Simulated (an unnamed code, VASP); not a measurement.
One calculation of Te2Mo, two programs

POSCAR

```
Te2Mo
1.0
    3.5371201374      0.0000000000      0.0000000000
   -1.7685600687      3.0632358953      0.0000000000
    0.0000000000      0.0000000000      7.8268333715
Te Mo
2 1
Direct
    0.3333333333      0.6666666667      0.7705163254
    0.3333333333      0.6666666667      0.2294836746
    0.0000000000      0.0000000000      0.0000000000
```

The input INCAR.step1:

```
ALGO = Normal
EDIFF = 1E-5
ENCUT = 520
GGA = PE
ISIF = 2
ISMEAR = 0
LASPH = T
LCHARG = F
LREAL = F
LWAVE = T
NBANDS = 20
NELM = 80
PREC = Accurate
SIGMA = 0.01
```

Contents of INCAR.step2:

```
ALGO = Normal
EDIFF = 1E-6
ENCUT = 520
GGA = PE
HFSCREEN = 0.2079
ISIF = 2
ISMEAR = 0
ISTART = 1
LASPH = T
LCHARG = F
LHFCALC = T
LREAL = F
LWAVE = F
NBANDS = 20
NELM = 80
PREC = Accurate
PRECFOCK = Normal
SIGMA = 0.01
```

KPOINTS

```
k-points
0
Gamma
  6 6 2
```

Input for the unnamed code:

```yaml
crystal:
  lattice:
    - [3.5371201374, 0.0, 0.0]
    - [-1.7685600687, 3.0632358953, 0.0]
    - [0.0, 0.0, 7.8268333715]
  atoms:
    - { symbol: Te, position: [0.3333333333, 0.6666666667, 0.7705163254] }
    - { symbol: Te, position: [0.3333333333, 0.6666666667, 0.2294836746] }
    - { symbol: Mo, position: [0.0, 0.0, 0.0] }
kpoints:
  mp_grid: { grid: [6, 6, 2] }
hamiltonian:
  xc: hse06
scf:
  occupations: { method: fixed }
  n_extra_bands: 4
output:
  forces: true
  stress: true
  eigenvalues: true
  write_density: true
  write_potential: true
  elf: true
  volumetric_format: npy
```

Alike in both runs: task single point; functional HSE06; k mesh 6 × 6 × 2; no spin polarisation.

```csv
,VASP,unnamed code
version,VASP 6.6.1,unnamed code
potentials or method,"VASP PAW PBE potentials, release 64 (Te, Mo_sv)","plane waves, PAW"
plane-wave cutoff (eV),520,420
occupations,"gaussian, width 0.01 eV",fixed
valence electrons in the cell,26,46
```

|  | VASP | unnamed code | unnamed code less VASP |
| --- | --- | --- | --- |
| gap on the k mesh at the Fermi level (eV) | 1.48 | 1.48 | 0.000 |
| pressure (GPa) | -1.6 | -1.3 | +0.22 |
| traceless stress, the component that is largest in VASP (GPa) | 0.57 | 0.54 | -0.028 |
| rms of the force components (eV/Å) | 0.164 | 0.156 | -0.0081 |

Atom by atom the forces differ by 0.008 eV/Å (rms over components). VASP's potentials hold 26 valence electrons a cell and the unnamed code's 46, so a difference there can come from the potentials and not from the codes. The unnamed code's warnings: stress exchange threshold loose, stress scf threshold loose.

Neither program's run includes spin-orbit coupling.

Run times:

- unnamed code: 14 s of wall time on 4 threads of an Arm Neoverse V2, started by `dft run input.yaml --threads 4 --pin off --max-ram 4608MiB --backend cpu --events-out ev --progress --plain --runs-dir out`.

Each time is that of a single run on a host shared with other jobs, which can slow it. A time includes anything else that the run computed. The unnamed code was a development build.
